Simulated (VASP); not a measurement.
# BaZrO3 (Pm-3m) in VASP: further runs, part 2 of 2

VASP 6.6.1. Earlier steps stand in the parts before.

## 4. Single point, PBE

INCAR reads:

```
SYSTEM = BaZrO3
ALGO = Normal
EDIFF = 1E-6
ENCUT = 1340
GGA = PE
GGA_COMPAT = .False.
ISIF = 2
ISMEAR = -1
LASPH = .True.
LCHARG = .True.
LELF = .True.
LREAL = .False.
LVHAR = .True.
LWAVE = .False.
NBANDS = 28
NELM = 120
PREC = Accurate
SIGMA = 0.02
```

KPOINTS reads:

```
k-points
0
Gamma
  6 6 6
  0 0 0
```

POSCAR reads:

```
BaZrO3
1.0
    4.2053404461      0.0000000000      0.0000000000
    0.0000000000      4.2053404461      0.0000000000
    0.0000000000      0.0000000000      4.2053404461
Ba Zr O
1 1 3
Direct
    0.0000000000      0.0000000000      0.0000000000
    0.5000000000      0.5000000000      0.5000000000
    0.5000000000      0.0000000000      0.5000000000
    0.5000000000      0.5000000000      0.0000000000
    0.0000000000      0.5000000000      0.5000000000
```

Potentials or basis: VASP PAW PBE potentials, release 64 (Ba_sv, Zr_sv, O_h).

On the command line:

```sh
$ cat potpaw_PBE.64/Ba_sv/POTCAR potpaw_PBE.64/Zr_sv/POTCAR potpaw_PBE.64/O_h/POTCAR > POTCAR
$ mpirun -np 1 vasp_std > vasp.out
```

OUTCAR:

```text
SYSTEM = BaZrO3
   EDIFF = 1E-6
   ENCUT = 1340
   GGA = PE
   ISIF = 2
   ISMEAR = -1
   LASPH = .True.
   LREAL = .False.
   NELM = 120
   PREC = Accurate

 ion  position               nearest neighbor table
   1  0.000  0.000  0.000-   3 2.97   4 2.97   5 2.97   3 2.97   5 2.97   4 2.97   5 2.97   5 2.97
                             3 2.97   4 2.97   3 2.97   4 2.97   2 3.64   2 3.64   2 3.64   2 3.64
   2  0.500  0.500  0.500-   3 2.10   4 2.10   5 2.10   4 2.10   3 2.10   5 2.10   1 3.64   1 3.64
                             1 3.64   1 3.64   1 3.64   1 3.64   1 3.64   1 3.64
   3  0.500  0.000  0.500-   2 2.10   2 2.10   1 2.97   1 2.97   1 2.97   1 2.97
   4  0.500  0.500  0.000-   2 2.10   2 2.10   1 2.97   1 2.97   1 2.97   1 2.97
   5  0.000  0.500  0.500-   2 2.10   2 2.10   1 2.97   1 2.97   1 2.97   1 2.97

  LATTYP: Found a simple cubic cell.
 ALAT       =     4.2053404461

  Lattice vectors:

 A1 = (   4.2053404461,   0.0000000000,   0.0000000000)
 A2 = (   0.0000000000,   4.2053404461,   0.0000000000)
 A3 = (   0.0000000000,   0.0000000000,   4.2053404461)

Analysis of symmetry for initial positions (statically):
=====================================================================
 Subroutine PRICEL returns:
 Original cell was already a primitive cell.

 Routine SETGRP: Setting up the symmetry group for a
 simple cubic supercell.

 Subroutine GETGRP returns: Found 48 space group operations
 (whereof 48 operations were pure point group operations)
 out of a pool of 48 trial point group operations.

The static configuration has the point symmetry O_h .

Analysis of symmetry for dynamics (positions and initial velocities):
=====================================================================
 Subroutine PRICEL returns:
 Original cell was already a primitive cell.

 Routine SETGRP: Setting up the symmetry group for a
 simple cubic supercell.

 Subroutine GETGRP returns: Found 48 space group operations
 (whereof 48 operations were pure point group operations)
 out of a pool of 48 trial point group operations.

The dynamic configuration has the point symmetry O_h .

 Subroutine INISYM returns: Found 48 space group operations
 (whereof 48 operations are pure point group operations),
 and found     1 'primitive' translations

----------------------------------------------------------------------------------------

                                     Primitive cell

  volume of cell :      74.3710

  direct lattice vectors                    reciprocal lattice vectors
     4.205340446  0.000000000  0.000000000     0.237792876  0.000000000  0.000000000
     0.000000000  4.205340446  0.000000000     0.000000000  0.237792876  0.000000000
     0.000000000  0.000000000  4.205340446     0.000000000  0.000000000  0.237792876

  length of vectors
     4.205340446  4.205340446  4.205340446     0.237792876  0.237792876  0.237792876

  position of ions in fractional coordinates (direct lattice)
     0.000000000  0.000000000  0.000000000
     0.500000000  0.500000000  0.500000000
     0.500000000  0.000000000  0.500000000
     0.500000000  0.500000000  0.000000000
     0.000000000  0.500000000  0.500000000

  ion indices of the primitive-cell ions
   primitive index   ion index
                 1           1
                 2           2
[... 27 lines left out ...]

 Found     20 irreducible k-points:

 Following reciprocal coordinates:
            Coordinates               Weight
  0.000000  0.000000  0.000000      1.000000
  0.166667  0.000000  0.000000      6.000000
  0.333333  0.000000  0.000000      6.000000
  0.500000  0.000000  0.000000      3.000000
  0.166667  0.166667  0.000000     12.000000
  0.333333  0.166667  0.000000     24.000000
[... 12 lines left out ...]
  0.500000  0.500000  0.333333      6.000000
  0.500000  0.500000  0.500000      1.000000
   k-points           NKPTS =     20   k-points in BZ     NKDIM =     20   number of bands    NBANDS=     28
   number of dos      NEDOS =    301   number of ions     NIONS =      5
   total plane-waves  NPLWV = 125000
   dimension x,y,z NGX =    50 NGY =   50 NGZ =   50
   dimension x,y,z NGXF=   100 NGYF=  100 NGZF=  100
   ions per type =               1   1   3
   NGX,Y,Z   is equivalent  to a cutoff of  19.77, 19.77, 19.77 a.u.
   NGXF,Y,Z  is equivalent  to a cutoff of  39.53, 39.53, 39.53 a.u.
 SYSTEM =  BaZrO3
   PREC   = accura    normal or accurate (medium, high low for compatibility)
   ISTART =      0    job   : 0-new  1-cont  2-samecut
   ICHARG =      2    charge: 1-file 2-atom 10-const
   ISPIN  =      1    spin polarized calculation?
   LNONCOLLINEAR =      F non collinear calculations
   LSORBIT =      F    spin-orbit coupling
   LASPH  =      T    aspherical Exc in radial PAW
   ENCUT  = 1340.0 eV  98.49 Ry    9.92 a.u.  12.55 12.55 12.55*2*pi/ulx,y,z
   NELM   =    120;   NELMIN=  2; NELMDL= -5     # of ELM steps
   EDIFF  = 0.1E-05   stopping-criterion for ELM
   LREAL  =      F    real-space projection
   EDIFFG = 0.1E-04   stopping-criterion for IOM
   NSW    =      0    number of steps for IOM
   IBRION =     -1    ionic relax: 0-MD 1-quasi-New 2-CG
   NFREE  =      0    steps in history (QN), initial steepest desc. (CG)
   ISIF   =      2    stress and relaxation
   ISYM   =      2    0-nonsym 1-usesym 2-fastsym
   POTIM  = 0.5000    time-step for ionic-motion
   TEBEG  =    0.0;   TEEND  =   0.0 temperature during run
   PSTRESS=    0.0 pullay stress
   NELECT =      40.0000    total number of electrons
   NUPDOWN=      -1.0000    fix difference up-down
   EMIN   =  10.00;   EMAX   =-10.00  energy-range for DOS
   EFERMI =   0.00;   METHOD = LEGACY
   ISMEAR =    -1;   SIGMA  =   0.02  broadening in eV -4-tet -1-fermi 0-gaus
   EFERMI_NEDOS =   21; number of points for ismear=-14 and -15
   IALGO  =     38    algorithm
   IMIX   =      4    mixing-type and parameters
     AMIX     =   0.40;   BMIX     =  1.00
     AMIX_MAG =   1.60;   BMIX_MAG =  1.00
  volume/ion in A,a.u.               =      14.87       100.38
  Fermi-wavevector in a.u.,A,eV,Ry     =   1.331354  2.515895 24.116387  1.772504
  Thomas-Fermi vector in A             =   2.460372
   LORBIT       =      0    0 simple, 1 ext, 2 COOP (PROOUT), +10 PAW based schemes
   GGA     = PE    functional components
   LHFCALC =     F    Hartree Fock is set to
   AEXX    =    0.0000 exact exchange contribution
   IVDW    =     0    specifies the selected vdW correction
   LEPSILON=     F    determine dielectric tensor
   LRPA    =     F    only Hartree local field effects (RPA)
 non-spin polarized calculation
  energy-cutoff  :     1340.00
  volume of cell :       74.37
 maximum number of plane-waves:      8340
   NGX = 25   NGY = 25   NGZ = 25

 number of electron      39.9999999 magnetization

 Free energy of the ion-electron system (eV)
  ---------------------------------------------------
  ext. energy  EPLUGINS =         0.00000000
  ---------------------------------------------------
  free energy    TOTEN  =       -41.73154482 eV

  energy without entropy =      -41.73154482  energy(sigma->0) =      -41.73154482

 E-fermi :   4.5017     XC(G=0): -10.7238

 val. band max:        4.0240849764   @ k =   0.5000   0.5000   0.5000
 cond. band min:       7.1967092780   @ k =   0.0000   0.0000   0.0000
 fundamental gap:      3.1726243017
 Fermi energy:         4.5016705849

 k-point     1 :       0.0000    0.0000    0.0000
  band No.  band energies     occupation
      1     -43.0538      2.00000
      2     -21.3176      2.00000
      3     -21.2016      2.00000
      4     -21.2016      2.00000
      5     -21.2016      2.00000
      6     -12.3254      2.00000
[... 609 lines left out ...]
     27      13.1054      0.00000
     28      13.1054      0.00000

------------------------ aborting loop because EDIFF is reached ----------------------------------------

  FORCE on cell =-STRESS in cart. coord.  units (eV):
  Direction    XX          YY          ZZ          XY          YZ          ZX
  --------------------------------------------------------------------------------------
  -------------------------------------------------------------------------------------
  Total        1.5226744      1.5226744      1.5226744      0.0000000      0.0000000      0.0000000
  in kB       32.8030450     32.8030450     32.8030450      0.0000000      0.0000000      0.0000000
  external PRESSURE =      32.8030450 kB  Pullay stress =       0.0000000 kB

 VOLUME and BASIS-vectors are now :
 -----------------------------------------------------------------------------
  energy-cutoff  :     1340.00
  volume of cell :       74.37
      direct lattice vectors                 reciprocal lattice vectors
     4.205340446  0.000000000  0.000000000     0.237792876  0.000000000  0.000000000
     0.000000000  4.205340446  0.000000000     0.000000000  0.237792876  0.000000000
     0.000000000  0.000000000  4.205340446     0.000000000  0.000000000  0.237792876

 POSITION                                       TOTAL-FORCE (eV/Angst)
 -----------------------------------------------------------------------------------
      0.00000      0.00000      0.00000         0.000000      0.000000      0.000000
      2.10267      2.10267      2.10267         0.000000      0.000000      0.000000
      2.10267      0.00000      2.10267         0.000000      0.000000      0.000000
      2.10267      2.10267      0.00000         0.000000      0.000000      0.000000
      0.00000      2.10267      2.10267         0.000000      0.000000      0.000000
 -----------------------------------------------------------------------------------
    total drift:                                0.000000     -0.000000      0.000000

  FREE ENERGIE OF THE ION-ELECTRON SYSTEM (eV)
  ---------------------------------------------------
  free  energy   TOTEN  =       -41.7315448176 eV

  energy  without entropy=      -41.7315448176  energy(sigma->0) =      -41.73154482
```

OSZICAR:

```text
N       E                     dE             d eps       ncg     rms          rms(c)
DAV:   1     0.540976470725E+03    0.54098E+03   -0.36677E+04  1120   0.294E+03
DAV:   2     0.190901011727E+02   -0.52189E+03   -0.49967E+03  1328   0.493E+02
DAV:   3    -0.463612496268E+02   -0.65451E+02   -0.64639E+02  1572   0.154E+02
DAV:   4    -0.492291471322E+02   -0.28679E+01   -0.28626E+01  1752   0.281E+01
DAV:   5    -0.492869775450E+02   -0.57830E-01   -0.57808E-01  1516   0.341E+00    0.286E+01
DAV:   6    -0.417884894022E+02    0.74985E+01   -0.37521E+01  1468   0.380E+01    0.125E+01
DAV:   7    -0.417498310363E+02    0.38658E-01   -0.30726E+00  1536   0.981E+00    0.779E+00
DAV:   8    -0.417356441465E+02    0.14187E-01   -0.44280E-01  1428   0.543E+00    0.944E-01
DAV:   9    -0.417294510977E+02    0.61930E-02   -0.77633E-02  1636   0.158E+00    0.580E-01
DAV:  10    -0.417318074465E+02   -0.23563E-02   -0.16407E-02  1612   0.112E+00    0.334E-01
DAV:  11    -0.417314416950E+02    0.36575E-03   -0.23343E-03  1508   0.403E-01    0.430E-02
DAV:  12    -0.417315384316E+02   -0.96737E-04   -0.31744E-04  1308   0.142E-01    0.279E-02
DAV:  13    -0.417315412462E+02   -0.28146E-05   -0.35755E-05  1752   0.390E-02    0.102E-02
DAV:  14    -0.417315447742E+02   -0.35280E-05   -0.15719E-05  1296   0.339E-02    0.301E-03
DAV:  15    -0.417315448176E+02   -0.43361E-07   -0.60334E-07   852   0.636E-03
   1 F= -.41731545E+02 E0= -.41731545E+02  d E =-.114618E-11
```

stdout:

```text
POSCAR found type information on POSCAR BaZrO
 POSCAR found :  3 types and       5 ions
 scaLAPACK will be used
 LDA part: xc-table for (Slater+PW92), standard interpolation
 POSCAR, INCAR and KPOINTS ok, starting setup
 FFT: planning ... GRIDC
 FFT: planning ... GRID_SOFT
 FFT: planning ... GRID
 WAVECAR not read
 entering main loop
```

It took 85 s on 1 thread of Intel Xeon 6975P-C (Granite Rapids), shared host; peak memory 0.46 GiB.

Results:

| Item | Value |
| --- | --- |
| Free energy | -41.7315 eV |
| Pressure | 3.3 GPa |
| Band gap on the k mesh | 3.17 eV (least direct gap 3.40 eV) |

Levels at points of the mesh, in eV from the valence-band top:
```
           k point  band 18  band 19  band 20  band 21  band 22  band 23
(0.00, 0.00, 0.00)    -0.23    -0.23    -0.23     3.17     3.17     3.17
(0.50, 0.00, 0.00)    -1.65    -0.46    -0.46     3.61     5.65     5.65
(0.50, 0.50, 0.00)    -0.93    -0.81    -0.08     5.62     5.62     6.40
(0.50, 0.50, 0.50)     0.00     0.00     0.00     5.94     5.94     5.94
```

Caveat: the cell stands under pressure; spin-orbit coupling is left out, which moves the levels of the heavy elements.

## 5. Summary

| level | potentials or basis | k mesh | cutoff (eV) | smearing | grid for exact exchange (PRECFOCK) | share of exact exchange | screening parameter | gap on the mesh (eV) | pressure (GPa) |
| --- | --- | --- | --- | --- | --- | --- | --- | --- | --- |
| HSE06 | VASP PAW PBE potentials, release 64 (Ba_sv, Zr_sv, O) | 4 × 4 × 4 | 520 | gaussian 0.01 eV | Fast | 0.25 | 0.2079 1/Å | 4.64 | -0.5 |
| r2SCAN | VASP PAW PBE potentials, release 64 (Ba_sv, Zr_sv, O_h) | 6 × 6 × 6 | 1480 | gaussian 0.01 eV | - | - | - | 3.69 | 0.9 |
| PBE | VASP PAW PBE potentials, release 64 (Ba_sv, Zr_sv, O_h) | 6 × 6 × 6 | 1340 | fermi-dirac 0.02 eV | - | - | - | 3.17 | 3.3 |

Alike in all rows: task single point; no spin polarisation; cell as given.

Caveats: spin-orbit coupling is left out, which moves the levels of the heavy elements; the PAW data sets were made with another functional, which shifts forces and pressure a little (at least some runs); the cell stands under pressure (at least some runs).

Total energies depend on the potentials used, so only differences within one code and one set of settings carry meaning.
